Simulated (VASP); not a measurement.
# Ga2AsN (R3m) in VASP: notebook

Runs on Ga2AsN. Level: PBEsol. Tasks: single point.

Program: VASP 6.6.1. These are calculated values, not measurements. Logs are shortened: lines on timing, memory, paths and dates and some standing lists are left out, and cuts for length are marked.

## Step 1: The cell of the first run

It takes space group R3m (No. 160, trigonal). Conventional cell: a = 3.590 Å, b = 3.590 Å, c = 35.171 Å, α = 90.00°, β = 90.00°, γ = 120.00°. Within 2.9 Å of Ga (site symmetry 3m) lie 3 N at 2.20 Å and 1 As at 2.20 Å. Ga (site symmetry 3m) has 4 N at 2.20 Å within 2.9 Å. Within 2.9 Å of Ga (site symmetry 3m) lie 1 N at 2.20 Å and 3 As at 2.20 Å. Within 2.9 Å of Ga (site symmetry 3m) lie 4 As at 2.20 Å. N (site symmetry 3m) has 4 Ga at 2.20 Å within 2.9 Å. N (site symmetry 3m) has 4 Ga at 2.20 Å within 2.9 Å. Within 2.9 Å of As (site symmetry 3m) lie 4 Ga at 2.20 Å. As (site symmetry 3m) has 4 Ga at 2.20 Å within 2.9 Å.

## Step 2: Single point, PBEsol

File INCAR:

```
ALGO     = Normal         # electronic algorithm
EDIFF    = 1E-6           # SCF threshold, eV
ENCUT    = 600            # plane-wave cutoff, eV
GGA      = PS             # functional
GGA_COMPAT= False        
ISIF     = 2              # what is computed and relaxed
ISMEAR   = 0              # smearing method
LASPH    = True           # aspherical terms in the spheres
LCHARG   = False          # write CHGCAR
LREAL    = False          # projectors in reciprocal space
LWAVE    = False          # write WAVECAR
NBANDS   = 46             # bands
NELM     = 120            # most SCF steps
PREC     = Accurate       # precision mode
SIGMA    = 0.1            # smearing width, eV
```

File KPOINTS:

```
k-points
0
Gamma
  6 6 6
```

File POSCAR:

```
Ga2AsN
1.0
    0.0000000000      2.5382500000      2.5382500000
    2.5382500000      0.0000000000      2.5382500000
   10.1530000000     10.1530000000      0.0000000000
Ga N As
4 2 2
Direct
    0.0000000000      0.0000000000      0.0000000000
    0.0000000000      0.0000000000      0.2500000000
    0.0000000000      0.0000000000      0.5000000000
    0.0000000000      0.0000000000      0.7500000000
    0.2500000000      0.2500000000      0.0625000000
    0.2500000000      0.2500000000      0.3125000000
    0.2500000000      0.2500000000      0.5625000000
    0.2500000000      0.2500000000      0.8125000000
```

Potentials or basis: VASP PAW PBE potentials, release 64 (Ga_d, N, As).

On the command line:

```
$ cat potpaw_PBE.64/Ga_d/POTCAR potpaw_PBE.64/N/POTCAR potpaw_PBE.64/As/POTCAR > POTCAR
$ mpirun -np 1 vasp_std > vasp.out
```

OUTCAR:

```text
EDIFF = 1E-6
   ENCUT = 600
   GGA = PS
   ISIF = 2
   ISMEAR = 0
   LASPH = True
   LREAL = False
   NELM = 120
   PREC = Accurate

 ion  position               nearest neighbor table
   1  0.000  0.000  0.000-   5 2.20   8 2.20   5 2.20   5 2.20
   2  0.000  0.000  0.250-   6 2.20   5 2.20   6 2.20   6 2.20
   3  0.000  0.000  0.500-   7 2.20   6 2.20   7 2.20   7 2.20
   4  0.000  0.000  0.750-   8 2.20   7 2.20   8 2.20   8 2.20
   5  0.250  0.250  0.062-   1 2.20   1 2.20   1 2.20   2 2.20
   6  0.250  0.250  0.312-   2 2.20   2 2.20   2 2.20   3 2.20
   7  0.250  0.250  0.562-   3 2.20   3 2.20   3 2.20   4 2.20
   8  0.250  0.250  0.812-   4 2.20   4 2.20   1 2.20   4 2.20

  LATTYP: Found a trigonal (rhomboedric) cell.
 ALAT       =    11.9054478024
 COS(alpha) =     0.9545454545

  Lattice vectors:

 A1 = (   7.6147500000,   7.6147500000,  -5.0765000000)
 A2 = (   7.6147500000,   5.0765000000,  -7.6147500000)
 A3 = (   5.0765000000,   7.6147500000,  -7.6147500000)

Analysis of symmetry for initial positions (statically):
=====================================================================
 Subroutine PRICEL returns:
 Original cell was already a primitive cell.

 Routine SETGRP: Setting up the symmetry group for a
 trigonal (rhombohedral) supercell.

 Subroutine GETGRP returns: Found  6 space group operations
 (whereof  6 operations were pure point group operations)
 out of a pool of 12 trial point group operations.

The static configuration has the point symmetry C_3v.

Analysis of symmetry for dynamics (positions and initial velocities):
=====================================================================
 Subroutine PRICEL returns:
 Original cell was already a primitive cell.

 Routine SETGRP: Setting up the symmetry group for a
 trigonal (rhombohedral) supercell.

 Subroutine GETGRP returns: Found  6 space group operations
 (whereof  6 operations were pure point group operations)
 out of a pool of 12 trial point group operations.

The dynamic configuration has the point symmetry C_3v.

 Subroutine INISYM returns: Found  6 space group operations
 (whereof  6 operations are pure point group operations),
 and found     1 'primitive' translations

----------------------------------------------------------------------------------------

                                     Primitive cell

  volume of cell :     130.8257

  direct lattice vectors                    reciprocal lattice vectors
     0.000000000  2.538250000  2.538250000    -0.196986112  0.196986112  0.196986112
     2.538250000  0.000000000  2.538250000     0.196986112 -0.196986112  0.196986112
    10.153000000 10.153000000  0.000000000     0.049246528  0.049246528 -0.049246528

  length of vectors
     3.589627575  3.589627575 14.358510299     0.341189955  0.341189955  0.085297489

  position of ions in fractional coordinates (direct lattice)
     0.000000000  0.000000000  0.000000000
     0.000000000  0.000000000  0.250000000
     0.000000000  0.000000000  0.500000000
     0.000000000  0.000000000  0.750000000
     0.250000000  0.250000000  0.062500000
     0.250000000  0.250000000  0.312500000
     0.250000000  0.250000000  0.562500000
     0.250000000  0.250000000  0.812500000

  ion indices of the primitive-cell ions
   primitive index   ion index
                 1           1
                 2           2
                 3           3
                 4           4
                 5           5
                 6           6
                 7           7
                 8           8

----------------------------------------------------------------------------------------

 KPOINTS: k-points

Automatic generation of k-mesh.
 Grid dimensions read from file:
 generate k-points for:    6    6    6

 Generating k-lattice:

  Cartesian coordinates                     Fractional coordinates (reciprocal lattice)
    -0.032831019  0.032831019  0.032831019     0.166666667  0.000000000  0.000000000
     0.032831019 -0.032831019  0.032831019     0.000000000  0.166666667  0.000000000
     0.008207755  0.008207755 -0.008207755     0.000000000  0.000000000  0.166666667

  Length of vectors
     0.056864993  0.056864993  0.014216248

  Shift w.r.t. Gamma in fractional coordinates (k-lattice)
     0.000000000  0.000000000  0.000000000

 Subroutine IBZKPT returns following result:
 ===========================================

 Found     32 irreducible k-points:

 Following reciprocal coordinates:
            Coordinates               Weight
  0.000000  0.000000  0.000000      1.000000
  0.166667  0.000000  0.000000      6.000000
  0.333333  0.000000  0.000000      6.000000
  0.500000  0.000000  0.000000      3.000000
  0.166667  0.166667  0.000000      6.000000
  0.333333  0.166667  0.000000     12.000000
[... 16 lines left out ...]
  0.500000  0.333333  0.166667     12.000000
 -0.333333  0.333333  0.166667      6.000000
 [... further k-points ...]
   k-points           NKPTS =     32   k-points in BZ     NKDIM =     32   number of bands    NBANDS=     46
   number of dos      NEDOS =    301   number of ions     NIONS =      8
   total plane-waves  NPLWV = 108000
   dimension x,y,z NGX =    30 NGY =   30 NGZ =  120
   dimension x,y,z NGXF=    60 NGYF=   60 NGZF=  240
   ions per type =               4   2   2
   NGX,Y,Z   is equivalent  to a cutoff of  13.89, 13.89, 13.89 a.u.
   NGXF,Y,Z  is equivalent  to a cutoff of  27.79, 27.79, 27.79 a.u.
 SYSTEM =  unknown system
   PREC   = accura    normal or accurate (medium, high low for compatibility)
   ISTART =      0    job   : 0-new  1-cont  2-samecut
   ICHARG =      2    charge: 1-file 2-atom 10-const
   ISPIN  =      1    spin polarized calculation?
   LNONCOLLINEAR =      F non collinear calculations
   LSORBIT =      F    spin-orbit coupling
   LASPH  =      T    aspherical Exc in radial PAW
   ENCUT  =  600.0 eV  44.10 Ry    6.64 a.u.   7.17  7.17 28.68*2*pi/ulx,y,z
   NELM   =    120;   NELMIN=  2; NELMDL= -5     # of ELM steps
   EDIFF  = 0.1E-05   stopping-criterion for ELM
   LREAL  =      F    real-space projection
   EDIFFG = 0.1E-04   stopping-criterion for IOM
   NSW    =      0    number of steps for IOM
   IBRION =     -1    ionic relax: 0-MD 1-quasi-New 2-CG
   NFREE  =      0    steps in history (QN), initial steepest desc. (CG)
   ISIF   =      2    stress and relaxation
   ISYM   =      2    0-nonsym 1-usesym 2-fastsym
   POTIM  = 0.5000    time-step for ionic-motion
   TEBEG  =    0.0;   TEEND  =   0.0 temperature during run
   PSTRESS=    0.0 pullay stress
   NELECT =      72.0000    total number of electrons
   NUPDOWN=      -1.0000    fix difference up-down
   EMIN   =  10.00;   EMAX   =-10.00  energy-range for DOS
   EFERMI =   0.00;   METHOD = LEGACY
   ISMEAR =     0;   SIGMA  =   0.10  broadening in eV -4-tet -1-fermi 0-gaus
   EFERMI_NEDOS =   21; number of points for ismear=-14 and -15
   IALGO  =     38    algorithm
   IMIX   =      4    mixing-type and parameters
     AMIX     =   0.40;   BMIX     =  1.00
     AMIX_MAG =   1.60;   BMIX_MAG =  1.00
  volume/ion in A,a.u.               =      16.35       110.36
  Fermi-wavevector in a.u.,A,eV,Ry     =   1.341595  2.535246 24.488797  1.799876
  Thomas-Fermi vector in A             =   2.469816
   LORBIT       =      0    0 simple, 1 ext, 2 COOP (PROOUT), +10 PAW based schemes
   GGA     = PS    functional components
   LHFCALC =     F    Hartree Fock is set to
   AEXX    =    0.0000 exact exchange contribution
   IVDW    =     0    specifies the selected vdW correction
   LEPSILON=     F    determine dielectric tensor
   LRPA    =     F    only Hartree local field effects (RPA)
 non-spin polarized calculation
 Gauss-broadening in eV      SIGMA  =   0.10
  energy-cutoff  :      600.00
  volume of cell :      130.83
 maximum number of plane-waves:      4402
 NGX is ok and might be reduce to    30
   NGX = 15   NGY = 15   NGZ = 57

 number of electron      72.0000028 magnetization

 Free energy of the ion-electron system (eV)
  ---------------------------------------------------
  ext. energy  EPLUGINS =         0.00000000
  ---------------------------------------------------
  free energy    TOTEN  =       -39.08232225 eV

  energy without entropy =      -39.08111346  energy(sigma->0) =      -39.08171786

 E-fermi :   4.9734     XC(G=0): -10.7130

 val. band max:        4.8882406583   @ k =   0.0000   0.0000   0.0000
 cond. band min:       5.2550732970   @ k =   0.0000   0.0000   0.1667
 fundamental gap:      0.3668326387
 Fermi energy:         4.9733686908

 k-point     1 :       0.0000    0.0000    0.0000
  band No.  band energies     occupation
      1     -10.8706      2.00000
      2     -10.6529      2.00000
      3     -10.6529      2.00000
      4     -10.4894      2.00000
      5     -10.4894      2.00000
      6     -10.4162      2.00000
[... 38 lines left out ...]
     45      10.0340      0.00000
     46      11.2690      0.00000

 k-point     2 :       0.1667    0.0000    0.0000
  band No.  band energies     occupation
      1     -10.8693      2.00000
      2     -10.7158      2.00000
      3     -10.6330      2.00000
      4     -10.5063      2.00000
      5     -10.4879      2.00000
      6     -10.3967      2.00000
[... 38 lines left out ...]
     45      10.9532      0.00000
     46      11.1778      0.00000

 k-point     3 :       0.3333    0.0000    0.0000
  band No.  band energies     occupation
      1     -10.8960      2.00000
      2     -10.7551      2.00000
      3     -10.5992      2.00000
      4     -10.5325      2.00000
      5     -10.4781      2.00000
      6     -10.4103      2.00000
[... 38 lines left out ...]
     45      11.0462      0.00000
     46      11.9477      0.00000

 k-point     4 :       0.5000    0.0000    0.0000
  band No.  band energies     occupation
      1     -10.9173      2.00000
      2     -10.7616      2.00000
      3     -10.5868      2.00000
      4     -10.5454      2.00000
      5     -10.4682      2.00000
      6     -10.4162      2.00000
[... 920 lines left out ...]
     45      10.7752      0.00000
     46      10.9842      0.00000

 k-point    23 :       0.5000    0.3333    0.1667
  band No.  band energies     occupation
      1     -10.9053      2.00000
      2     -10.7608      2.00000
      3     -10.5955      2.00000
      4     -10.5302      2.00000
      5     -10.4832      2.00000
      6     -10.4084      2.00000
[... 38 lines left out ...]
     45      11.1918      0.00000
     46      11.5200      0.00000

 k-point    24 :      -0.3333    0.3333    0.1667
  band No.  band energies     occupation
      1     -10.9039      2.00000
      2     -10.7625      2.00000
      3     -10.5986      2.00000
      4     -10.5137      2.00000
      5     -10.4981      2.00000
      6     -10.4051      2.00000
[... 38 lines left out ...]
     45      12.1153      0.00000
     46      12.4375      0.00000

 [... further k-points ...]
[... 5 lines left out ...]
  --------------------------------------------------------------------------------------
  -------------------------------------------------------------------------------------
  Total        6.9281616      6.9281616      6.9281616     -0.4098133      0.4098133      0.4098133
  in kB       84.8467905     84.8467905     84.8467905     -5.0188409      5.0188409      5.0188409
  external PRESSURE =      84.8467905 kB  Pullay stress =       0.0000000 kB

 VOLUME and BASIS-vectors are now :
 -----------------------------------------------------------------------------
  energy-cutoff  :      600.00
  volume of cell :      130.83
      direct lattice vectors                 reciprocal lattice vectors
     0.000000000  2.538250000  2.538250000    -0.196986112  0.196986112  0.196986112
     2.538250000  0.000000000  2.538250000     0.196986112 -0.196986112  0.196986112
    10.153000000 10.153000000  0.000000000     0.049246528  0.049246528 -0.049246528

 POSITION                                       TOTAL-FORCE (eV/Angst)
 -----------------------------------------------------------------------------------
      0.00000      0.00000      0.00000         2.756800      2.756800     -2.756800
      2.53825      2.53825      0.00000        -0.079243     -0.079243      0.079243
      5.07650      5.07650      0.00000        -2.566188     -2.566188      2.566188
      7.61475      7.61475      0.00000         0.067885      0.067885     -0.067885
      1.26913      1.26913      1.26913         0.124740      0.124740     -0.124740
      3.80737      3.80737      1.26913        -0.055886     -0.055886      0.055886
      6.34563      6.34563      1.26913        -0.400021     -0.400021      0.400021
      8.88387      8.88387      1.26913         0.151913      0.151913     -0.151913
 -----------------------------------------------------------------------------------
    total drift:                               -0.000078     -0.000078      0.000077

  FREE ENERGIE OF THE ION-ELECTRON SYSTEM (eV)
  ---------------------------------------------------
  free  energy   TOTEN  =       -39.0823222490 eV

  energy  without entropy=      -39.0811134638  energy(sigma->0) =      -39.08171786
```

Wall time 11 min (1 thread of AMD EPYC 7R13, shared host); peak memory 0.41 GiB.

Results:

* Free energy: -39.0823 eV
* Pressure: 8.5 GPa
* Largest force: 4.775 eV/Å
* Band gap on the k mesh: zero (filled and empty bands touch)

Forces on the atoms (eV/Å):
```
Ga   2.757  2.757 -2.757
Ga  -0.079 -0.079  0.079
Ga  -2.566 -2.566  2.566
Ga   0.068  0.068 -0.068
N    0.125  0.125 -0.125
N   -0.056 -0.056  0.056
As  -0.400 -0.400  0.400
As   0.152  0.152 -0.152
```

Caveat: the cell stands under pressure; semilocal functionals underestimate gaps, so a narrow gap can read as zero; the PAW data sets were made with another functional, which shifts forces and pressure a little.

## Step 3: Single point, PBEsol

This run uses another cell than the first one, of 16.62 Å³/atom.

File INCAR:

```
ALGO = Normal
EDIFF = 1E-6
ENCUT = 600
GGA = PS
GGA_COMPAT = F
ISIF = 2
ISMEAR = 0
LASPH = T
LCHARG = F
LREAL = F
LWAVE = F
NBANDS = 46
NELM = 120
PREC = Accurate
SIGMA = 0.1
```

KPOINTS is that of step 2.

File POSCAR:

```
Ga2AsN
1.0
    0.0000000000      2.5353673009      2.5353673009
    2.5353673009      0.0000000000      2.5353673009
   10.2771296264     10.2771296264     -0.1356604229
Ga N As
4 2 2
Direct
   -0.0556136942     -0.0556136942      0.0417102707
    0.0032441595      0.0032441595      0.2475668804
    0.0608654392      0.0608654392      0.4543509206
    0.0036535353      0.0036535353      0.7472598485
    0.2203718943      0.2203718943      0.0847210793
    0.2767391829      0.2767391829      0.2924456129
    0.2723334046      0.2723334046      0.5457499465
    0.2184060784      0.2184060784      0.8361954412
```

Potentials or basis: VASP PAW PBE potentials, release 64 (Ga_d, N, As).

On the command line:

```
$ cat potpaw_PBE.64/Ga_d/POTCAR potpaw_PBE.64/N/POTCAR potpaw_PBE.64/As/POTCAR > POTCAR
$ mpirun -np 1 vasp_std > vasp.out
```

OUTCAR:

```text
EDIFF = 1E-6
   ENCUT = 600
   GGA = PS
   ISIF = 2
   ISMEAR = 0
   LASPH = T
   LREAL = F
   NELM = 120
   PREC = Accurate

 ion  position               nearest neighbor table
   1  0.944  0.944  0.042-   5 2.13   5 2.13   5 2.13   8 2.45
   2  0.003  0.003  0.248-   5 1.95   6 2.14   6 2.14   6 2.14
   3  0.061  0.061  0.454-   6 1.93   7 2.34   7 2.34   7 2.34
   4  0.004  0.004  0.747-   8 2.33   8 2.33   8 2.33   7 2.41
   5  0.220  0.220  0.085-   2 1.95   1 2.13   1 2.13   1 2.13
   6  0.277  0.277  0.292-   3 1.93   2 2.14   2 2.14   2 2.14
   7  0.272  0.272  0.546-   3 2.34   3 2.34   3 2.34   4 2.41
[... 1390 lines left out ...]
  Total        0.0565556      0.0565556      0.0565556     -0.0213883      0.0213883      0.0213883
  in kB        0.6813118      0.6813118      0.6813118     -0.2576600      0.2576600      0.2576600
  external PRESSURE =       0.6813118 kB  Pullay stress =       0.0000000 kB

 VOLUME and BASIS-vectors are now :
 -----------------------------------------------------------------------------
  energy-cutoff  :      600.00
  volume of cell :      133.00
      direct lattice vectors                 reciprocal lattice vectors
     0.000000000  2.535367301  2.535367301    -0.195917010  0.198503159  0.195917010
     2.535367301  0.000000000  2.535367301     0.198503159 -0.195917010  0.195917010
    10.277129626 10.277129626 -0.135660423     0.048332715  0.048332715 -0.048332715

 POSITION                                       TOTAL-FORCE (eV/Angst)
 -----------------------------------------------------------------------------------
      2.82303      2.82303      4.78307        -0.006108     -0.006108      0.006108
      2.55250      2.55250     -0.01713         0.004612      0.004612     -0.004612
      4.82374      4.82374      0.24700        -0.015327     -0.015327      0.015327
      7.68895      7.68895     -0.08285        -0.038152     -0.038152      0.038152
      1.42941      1.42941      1.10595         0.010511      0.010511     -0.010511
      3.70714      3.70714      1.36360        -0.003031     -0.003031      0.003031
      6.29921      6.29921      1.30689         0.035917      0.035917     -0.035917
      9.14743      9.14743      0.99404         0.011577      0.011577     -0.011577
 -----------------------------------------------------------------------------------
    total drift:                                0.000488      0.000488     -0.000486

  FREE ENERGIE OF THE ION-ELECTRON SYSTEM (eV)
  ---------------------------------------------------
  free  energy   TOTEN  =       -41.6473637369 eV

  energy  without entropy=      -41.6366990336  energy(sigma->0) =      -41.64203139
```

Wall time 21 min (1 thread of AMD EPYC 7R13, shared host); peak memory 0.41 GiB.

Results:

```
Free energy            : -41.6474 eV
Pressure               : 0.1 GPa
Largest force          : 0.066 eV/Å
Band gap on the k mesh : zero (bands 36 and 37 overlap by 0.16 eV)
```

Forces on the atoms (eV/Å):
```
Ga  -0.006 -0.006  0.006
Ga   0.005  0.005 -0.005
Ga  -0.015 -0.015  0.015
Ga  -0.038 -0.038  0.038
N    0.011  0.011 -0.011
N   -0.003 -0.003  0.003
As   0.036  0.036 -0.036
As   0.012  0.012 -0.012
```

Caveat: semilocal functionals underestimate gaps, so a narrow gap can read as zero; the PAW data sets were made with another functional, which shifts forces and pressure a little.
